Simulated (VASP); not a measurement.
The system is CsCl (CsCl type).

```xyz
2
Lattice="4.2000 0.0000 0.0000 0.0000 4.2000 0.0000 0.0000 0.0000 4.2000" Properties=species:S:1:pos:R:3 pbc="T T T"
Cs    0.0346    0.0346    0.0346
Cl    2.1000    2.1000    2.1000
```

Base run:

* Program: VASP 6.6.1
* Functional: PBE
* Potentials or basis: VASP PAW PBE potentials, release 64 (Cs_sv, Cl)
* Cutoff: 520 eV
* k mesh: 4 × 4 × 4
* Occupations: fermi-dirac, width 0.05 eV
* Spin: no spin polarisation

Its results: band gap on the k mesh 5.02 eV; pressure 0.1 GPa; largest force 0.036 eV/Å.

The run is repeated on the same cell with these changes: functional from PBE to PBE0. What comes out?

Band gap on the k mesh 7.05 eV; pressure -0.4 GPa; largest force 0.035 eV/Å.

Caveats: spin-orbit coupling is left out, which moves the levels of the heavy elements; the PAW data sets were made with another functional, which shifts forces and pressure a little (at least some runs).

Wall times with 2 atoms in the input: PBE single point, 4.4 s; PBE0 single point, 2.5 min. They ran on one MPI rank of Intel Xeon 6975P-C (Granite Rapids). The times give a sense of scale, and aren't a controlled comparison. The hosts were shared with other jobs.
